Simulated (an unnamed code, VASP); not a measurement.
One calculation of SrO, two programs

File INCAR:

```
PREC     = Accurate       # precision mode
ENCUT    = 1340           # plane-wave cutoff, eV
EDIFF    = 1E-6           # SCF threshold, eV
ISMEAR   = 0              # smearing method
SIGMA    = 0.02           # smearing width, eV
LREAL    = F              # projectors in reciprocal space
LASPH    = T              # aspherical terms in the spheres
NELM     = 120            # most SCF steps
ALGO     = Normal         # electronic algorithm
ISIF     = 2              # what is computed and relaxed
LWAVE    = F              # write WAVECAR
LCHARG   = T              # write CHGCAR
GGA      = PS             # functional
LELF     = T              # ELF
LVHAR    = T            
NBANDS   = 24             # bands
GGA_COMPAT= F
```

The input KPOINTS:

```
Automatic mesh
0
Gamma
  9 9 6
```

POSCAR

```
SrO
1.0
    3.4166286303      0.0000000000      0.0000000000
   -1.7083143151      2.9588871891      0.0000000000
    0.0000000000      0.0000000000      6.0714460286
Sr O
2 2
Direct
    0.3333333300      0.6666666700      0.2500000000
    0.6666666700      0.3333333300      0.7500000000
    0.0000000000      0.0000000000      0.0068239235
    0.0000000000      0.0000000000      0.4931760765
```

Input for the unnamed code:

```yaml
crystal:
  lattice:
    - [3.4166286303, 0.0, 0.0]
    - [-1.7083143151, 2.9588871891, 0.0]
    - [0.0, 0.0, 6.0714460286]
  atoms:
    - { symbol: Sr, position: [0.33333333, 0.66666667, 0.25] }
    - { symbol: Sr, position: [0.66666667, 0.33333333, 0.75] }
    - { symbol: O, position: [0.0, 0.0, 0.0068239235] }
    - { symbol: O, position: [0.0, 0.0, 0.4931760765] }
basis:
  ecutwfc: 420
kpoints:
  mp_grid: { grid: [9, 9, 6] }
hamiltonian:
  xc: pbesol
scf:
  occupations: { method: gaussian, width: 0.02 }
output:
  forces: true
  stress: true
  eigenvalues: true
```

Alike in both runs: task single point; functional PBEsol; k mesh 9 × 9 × 6; occupations gaussian, width 0.02 eV; no spin polarisation.

|  | VASP | unnamed code |
| --- | --- | --- |
| version | VASP 6.6.1 | unnamed code |
| potentials or method | VASP PAW PBE potentials, release 64 (Sr_sv, O_h) | scalar-relativistic, plane waves, PAW |
| plane-wave cutoff (eV) | 1340 | 420 |
| valence electrons in the cell | 32 | 32 |

|  | VASP | unnamed code | unnamed code less VASP |
| --- | --- | --- | --- |
| gap on the k mesh at the Fermi level (eV) | 3.02 | 3.06 | +0.042 |
| least direct gap on the mesh (eV) | 3.28 | 3.31 | +0.036 |
| pressure (GPa) | 8.6 | 7.8 | -0.84 |
| traceless stress, the component that is largest in VASP (GPa) | -1.34 | -1.33 | +0.013 |
| rms of the force components (eV/Å) | 0.264 | 0.259 | -0.0048 |

VASP's potentials were made for PBE, not for PBEsol. Atom by atom the forces differ by 0.005 eV/Å (rms over components).

Cost of the runs:

|  | unnamed code | VASP |
| --- | --- | --- |
| wall time | 13 s | not given |
| run on | 1 thread | 1 core |
| processor | not recorded | AMD EPYC 7R43 (Zen 3) |
| launch command | `dft run input.yaml --threads 1 --pin off --max-ram 1331MiB --backend cpu --events-out ev --progress --plain --runs-dir out` | `mpirun -np 1 vasp_std > vasp.out` |

Each run was timed once on a shared host, so it is rough. A run may also have computed things that aren't shown. The unnamed code was a development build. These times show the scale of the cost.
